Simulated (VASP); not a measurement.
The system is TaTi4.

```xyz
5
Lattice="-2.6062 2.6062 2.6062 2.6062 -2.6062 2.6062 2.6062 2.6062 -2.6062" Properties=species:S:1:pos:R:3 pbc="T T T"
Ti    1.3031    1.3031    1.3031
Ti   -1.3031    1.3031    1.3031
Ti    1.3031    1.3031   -1.3031
Ti    1.3031   -1.3031    1.3031
Ta    0.0000    0.0000    0.0000
```

The cell was generated, and may not be a known phase.

| Property | Result |
| --- | --- |
| Program | VASP 6.6.1 |
| Task | relaxation of cell and atoms |
| Functional | PBE |
| Potentials or basis | VASP PAW PBE potentials, release 64 (Ti_sv, Ta_pv) |
| Cutoff | 500 eV |
| k mesh | 4 × 4 × 4 |
| Occupations | gaussian, width 0.2 eV |
| Spin | no spin polarisation |

At the start: pressure 70.1 GPa; volume 14.16 Å³/atom.

Problem. Where does the relaxation end?

Solution. Over 4 steps the energy falls by 1149.0 meV/atom and the volume is 21.53 Å³/atom (+52.0 %); space group Im-3m (No. 229, to 0.1 Å) before and after.

The path:
| step | energy change (eV) | largest force (eV/Å) | pressure (GPa) | volume (Å³) |
| --- | --- | --- | --- | --- |
| 1 | 0.0000 | 0.0000 | 70.14 | 70.80 |
| 2 | -2.7818 | 0.0000 | -14.88 | 155.23 |
| 3 | -5.7421 | 0.0000 | -0.89 | 108.50 |
| 4 | -5.7452 | 0.0000 | -0.27 | 107.64 |

Final structure:
```
Ti Ta
1.0
    -2.99664    2.99664    2.99664
     2.99664   -2.99664    2.99664
     2.99664    2.99664   -2.99664
Ti Ta
4 1
Direct
  0.50000 0.50000 0.50000
  0.50000 0.00000 0.00000
  0.00000 0.00000 0.50000
  0.00000 0.50000 0.00000
  0.00000 0.00000 0.00000
```

Caveat: the k points lie up to 0.37 Å⁻¹ apart in the final cell, too coarse for converged energies and pressures of a metal; the volume moved by over 15 % at a fixed basis, so the end points are rough.

The PBE cell relaxation behind this (5 atoms in its input) took 3.2 min on one MPI rank of Intel Xeon 8481C. Command: `mpirun -np 1 vasp_std > vasp.out`. The host was shared, so the time is rough.
